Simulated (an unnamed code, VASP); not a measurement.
# H2C in VASP and in the unnamed code

POSCAR

```
H2C
1.0
   13.0146151263      0.0000000000      0.0000000000
    0.0000000000     13.5146151263      0.0000000000
    0.0000000000      0.0000000000     14.0146151263
C H
2 4
Direct
    0.5462908800      0.4884441000      0.4820157500
    0.4586742100      0.5218309500      0.5191144900
    0.5671069600      0.4103118100      0.4850322600
    0.6008919400      0.5378203600      0.4470668600
    0.4378347500      0.5999584800      0.5161093500
    0.4040930100      0.4724368500      0.5540674900
```

Contents of INCAR.step1:

```
SYSTEM = H2C
ALGO = Normal
EDIFF = 1E-5
ENCUT = 580
GGA = PE
GGA_COMPAT = .False.
ISMEAR = 0
LASPH = .True.
LCHARG = .False.
LREAL = .False.
LWAVE = .True.
NBANDS = 15
NELM = 120
NELMDL = -8
PREC = Accurate
SIGMA = 0.005
```

INCAR.step2

```
SYSTEM = H2C
ALGO = Normal
EDIFF = 1E-6
ENCUT = 580
GGA_COMPAT = .False.
ISIF = 2
ISMEAR = 0
ISTART = 1
LASPH = .True.
LCHARG = .False.
LMIXTAU = .True.
LREAL = .False.
LWAVE = .False.
METAGGA = R2SCAN
NBANDS = 15
NELM = 120
PREC = Accurate
SIGMA = 0.005
```

File KPOINTS:

```
k-points
0
Gamma
  1 1 1
  0 0 0
```

Input for the unnamed code:

```yaml
crystal:
  lattice:
    - [13.0146151263, 0.0, 0.0]
    - [0.0, 13.5146151263, 0.0]
    - [0.0, 0.0, 14.0146151263]
  atoms:
    - { symbol: C, position: [0.54629088, 0.4884441, 0.48201575] }
    - { symbol: C, position: [0.45867421, 0.52183095, 0.51911449] }
    - { symbol: H, position: [0.56710696, 0.41031181, 0.48503226] }
    - { symbol: H, position: [0.60089194, 0.53782036, 0.44706686] }
    - { symbol: H, position: [0.43783475, 0.59995848, 0.51610935] }
    - { symbol: H, position: [0.40409301, 0.47243685, 0.55406749] }
hamiltonian:
  xc: r2scan
kpoints:
  mp_grid: { grid: [1, 1, 1] }
scf:
  occupations: { method: gaussian, width: 0.005 }
  max_iter: 140
  lower_state_search: "off"
output:
  forces: true
```

Alike in both runs: task single point; functional r2SCAN; k mesh 1 × 1 × 1; occupations gaussian, width 0.005 eV; no spin polarisation.

```csv
,VASP,unnamed code
version,VASP 6.6.1,unnamed code
potentials or method,"VASP PAW PBE potentials, release 64 (C, H)","scalar-relativistic, plane waves, PAW"
plane-wave cutoff (eV),580,500
valence electrons in the cell,12,12
```

```tsv
	VASP	unnamed code	unnamed code less VASP
rms of the force components (eV/Å)	0.111	0.138	+0.0269
```

VASP's potentials were made for PBE, not for r2SCAN. Atom by atom the forces differ by 0.027 eV/Å (rms over components). The unnamed code's warnings: near symmetry operation missed by atoms.

Cost of the runs:

|  | VASP | unnamed code |
| --- | --- | --- |
| wall time | not given | 7.4 s |
| run on | 1 core | 2 threads |
| processor | Intel Xeon 8481C | AMD EPYC 7R13 (Zen 3) |
| GPUs | none | 1 NVIDIA H100 GPU |
| launch command | `mpirun -np 1 vasp_gam > vasp.out` | not recorded |

Each time is that of a single run on a shared host, so it is rough. A run may also have computed things that aren't shown. The unnamed code was a development build.
